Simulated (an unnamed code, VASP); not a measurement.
## AgS in VASP and in the unnamed code

Contents of INCAR:

```
SYSTEM = AgS
PREC = Accurate ; ENCUT = 500
EDIFF = 1E-7 ; ISMEAR = -1
SIGMA = 0.15 ; LREAL = .FALSE.
LASPH = .TRUE. ; NELM = 120
ALGO = Normal ; ISIF = 3
LWAVE = .FALSE. ; LCHARG = .FALSE.
GGA = PE ; IBRION = 2
NSW = 80 ; EDIFFG = -0.001
GGA_COMPAT = .FALSE. ; NELMIN = 4
```

The input KPOINTS:

```
regular mesh
0
G
  12 12 12
  0 0 0
```

File POSCAR:

```
AgS
1.0
    0.0000000000      2.8479481078      2.8479481078
    2.8479481078      0.0000000000      2.8479481078
    2.8479481078      2.8479481078      0.0000000000
Ag S
1 1
Direct
    0.0000000000      0.0000000000      0.0000000000
    0.2500000000      0.2500000000      0.2500000000
```

Input for the unnamed code:

```yaml
crystal:
  lattice:
    - [0.0, 2.8479481095, 2.8479481095]
    - [2.8479481095, 0.0, 2.8479481095]
    - [2.8479481095, 2.8479481095, 0.0]
  atoms:
    - { symbol: Ag, position: [0.0, 0.0, 0.0] }
    - { symbol: S, position: [0.25, 0.25, 0.25] }
basis:
  ecutwfc: 420
kpoints:
  mp_grid: { grid: [12, 12, 12] }
hamiltonian:
  xc: pbe
scf:
  occupations: { method: fermi_dirac, width: 0.15 }
output:
  forces: true
  stress: true
  eigenvalues: true
relax:
  adjacent_minimum: "off"
  f_tol: 0.001
  max_steps: 60
  cell: { stress_tol: 0.01 }
```

Alike in both runs: task relaxation of cell and atoms; functional PBE; k mesh 12 × 12 × 12; occupations fermi-dirac, width 0.15 eV; no spin polarisation.

|  | VASP | unnamed code |
| --- | --- | --- |
| version | VASP 6.6.1 | unnamed code |
| potentials or method | VASP PAW PBE potentials, release 64 (Ag, S) | scalar-relativistic, plane waves, PAW |
| plane-wave cutoff (eV) | 500 | 420 |
| valence electrons in the cell | 17 | 25 |

The unnamed code gave:

| Item | Value |
| --- | --- |
| gap on the k mesh at the Fermi level, each at its own relaxed structure (eV) | none |
| relaxed volume (Å³/atom) | 23.21 |
| relaxed length of the cell vector where the two differ most in proportion (Å) | 4.034 |

Question: What did VASP give for the same quantities?

Answer: gap on the k mesh at the Fermi level, each at its own relaxed structure (eV): none; relaxed volume (Å³/atom): 23.18; relaxed length of the cell vector where the two differ most in proportion (Å): 4.032.

A gap of «none» marks a metal or a gap that the smearing closes. VASP's potentials hold 17 valence electrons a cell and the unnamed code's 25, so a difference there can come from the potentials and not from the codes.
